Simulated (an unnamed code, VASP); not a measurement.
# One calculation of KF, two programs

File POSCAR:

```
KF
1.0
    4.4850022171      0.0000000000      0.0000000000
   -2.2425011086      3.8841258561      0.0000000000
    0.0000000000      0.0000000000      5.2712956397
K F
2 2
Direct
    0.3333333333      0.6666666667     -0.0625000000
    0.6666666667      0.3333333333      0.4375000000
    0.3333333333      0.6666666667      0.4375000000
    0.6666666667      0.3333333333      0.9375000000
```

Contents of INCAR.step1:

```
PREC     = Accurate       # precision mode
ENCUT    = 520            # plane-wave cutoff, eV
ISMEAR   = 0              # smearing method
SIGMA    = 0.01           # smearing width, eV
LREAL    = False          # projectors in reciprocal space
LASPH    = True           # aspherical terms in the spheres
NELM     = 100            # most SCF steps
NBANDS   = 24             # bands
GGA      = PE             # functional
ALGO     = Normal         # electronic algorithm
EDIFF    = 1E-4           # SCF threshold, eV
LWAVE    = True           # write WAVECAR
LCHARG   = False          # write CHGCAR
```

The input INCAR.step2:

```
PREC     = Accurate       # precision mode
ENCUT    = 520            # plane-wave cutoff, eV
EDIFF    = 1E-6           # SCF threshold, eV
ISMEAR   = 0              # smearing method
SIGMA    = 0.01           # smearing width, eV
LREAL    = False          # projectors in reciprocal space
LASPH    = True           # aspherical terms in the spheres
NELM     = 100            # most SCF steps
ALGO     = Normal         # electronic algorithm
ISIF     = 2              # what is computed and relaxed
LWAVE    = False          # write WAVECAR
LCHARG   = False          # write CHGCAR
METAGGA  = R2SCAN         # meta-GGA
LMIXTAU  = True         
NBANDS   = 24             # bands
ISTART   = 1
```

KPOINTS

```
regular mesh
0
Gamma
  6 6 6
```

Input for the unnamed code:

```yaml
crystal:
  lattice:
    - [4.4850022171, 0.0, 0.0]
    - [-2.2425011086, 3.8841258561, 0.0]
    - [0.0, 0.0, 5.2712956397]
  atoms:
    - { symbol: K, position: [0.3333333333, 0.6666666667, -0.0625] }
    - { symbol: K, position: [0.6666666667, 0.3333333333, 0.4375] }
    - { symbol: F, position: [0.3333333333, 0.6666666667, 0.4375] }
    - { symbol: F, position: [0.6666666667, 0.3333333333, 0.9375] }
kpoints:
  mp_grid: { grid: [6, 6, 6] }
  band_path:
    path:
      - [0.0, 0.0, 0.0]
      - [0.5, 0.0, 0.0]
      - [0.3333333333, 0.3333333333, 0.0]
      - [0.0, 0.0, 0.5]
      - [0.5, 0.0, 0.5]
      - [0.3333333333, 0.3333333333, 0.5]
    npoints: 1
hamiltonian:
  xc: r2scan
scf:
  occupations: { method: fixed }
  n_extra_bands: 5
output:
  forces: true
  stress: true
  eigenvalues: true
```

Alike in both runs: task single point; functional r2SCAN; k mesh 6 × 6 × 6; no spin polarisation.

|  | VASP | unnamed code |
| --- | --- | --- |
| version | VASP 6.6.1 | unnamed code |
| potentials or method | VASP PAW PBE potentials, release 64 (K_sv, F) | plane waves, PAW |
| plane-wave cutoff (eV) | 520 | 500 |
| occupations | gaussian, width 0.01 eV | fixed |
| valence electrons in the cell | 32 | 32 |

```csv
,VASP,unnamed code,unnamed code less VASP
gap on the k mesh at the Fermi level (eV),5.95,5.96,+0.007
pressure (GPa),0.0,0.0,+0.02
```

VASP's potentials were made for PBE, not for r2SCAN.

How long it took:

|  | unnamed code | VASP |
| --- | --- | --- |
| wall time | 3.1 s | not given |
| run on | 4 threads | 1 core |
| processor | Arm Neoverse V1 | Intel Xeon Platinum 8488C (Sapphire Rapids) |
| launch command | `dft run input.yaml --threads 4 --pin off --max-ram 4608MiB --backend cpu --events-out ev --progress --plain --runs-dir out` | `mpirun -np 1 vasp_std > vasp.out` |

Each time is that of a single run on a host shared with other jobs, which can slow it. A time includes anything else that the run computed. The unnamed code was a development build.
